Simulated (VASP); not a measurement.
## SmNb: single point with PBE

The system is SmNb.

```
Sm Nb
1.0
     3.54182    0.00000    0.00000
     0.00000    3.54182    0.00000
     0.00000    0.00000    8.37839
Sm Nb
2 2
Direct
  0.50000 0.00000 0.82091
  0.00000 0.50000 0.17909
  0.50000 0.00000 0.42298
  0.00000 0.50000 0.57702
```

```json
{
 "Program": "VASP 6.6.1",
 "Task": "single point",
 "Functional": "PBE",
 "Potentials or basis": "VASP PAW PBE potentials, release 64 (Sm_3, Nb_sv), 4f in core",
 "Cutoff": "500 eV",
 "k mesh": "10 × 10 × 6",
 "Occupations": "gaussian, width 0.1 eV",
 "Spin": "no spin polarisation"
}
```

| Item | Value |
| --- | --- |
| Pressure | -1.2 GPa |
| Largest force | 0.026 eV/Å |
| Band gap on the k mesh | zero (bands 24 and 25 overlap by 1.16 eV) |

Forces in eV/Å, atoms in the order of the input:
```
Sm   0.000  0.000  0.006
Sm   0.000  0.000 -0.006
Nb   0.000  0.000  0.026
Nb   0.000  0.000 -0.026
```

Stress tensor (GPa, compression positive):
```
-1.26  0.00  0.00
 0.00 -1.26  0.00
 0.00  0.00 -1.17
```

Levels at points of the mesh, in eV from the Fermi level:
```
           k point  band 21  band 22  band 23  band 24  band 25  band 26  band 27  band 28
(0.00, 0.00, 0.00)    -2.15    -0.44    -0.13    -0.06     0.70     0.70     0.92     0.92
(0.50, 0.00, 0.00)    -1.08    -1.08    -0.20    -0.20     0.13     0.13     1.88     1.88
(0.50, 0.50, 0.00)    -0.93    -0.93    -0.92    -0.92    -0.22    -0.22     2.42     2.42
(0.00, 0.00, 0.50)    -1.99    -0.93    -0.13     0.70     0.71     0.71     0.75     0.75
(0.50, 0.00, 0.50)    -1.05    -1.05    -0.21    -0.21     0.47     0.47     1.43     1.43
(0.50, 0.50, 0.50)    -1.54    -1.54    -0.59    -0.59     0.67     0.67     1.42     1.42
```

Wall time 4.6 min on 1 thread of AMD EPYC 7R13 Processor (Zen 3) (shared host), peak memory 0.34 GiB.

Caveat: spin-orbit coupling is left out, which moves the levels of the heavy elements; the 4f electrons are frozen in the core, so they carry no moment and show no levels. Spin polarisation is off, so any magnetic state and its effect on volume and gap are missing.
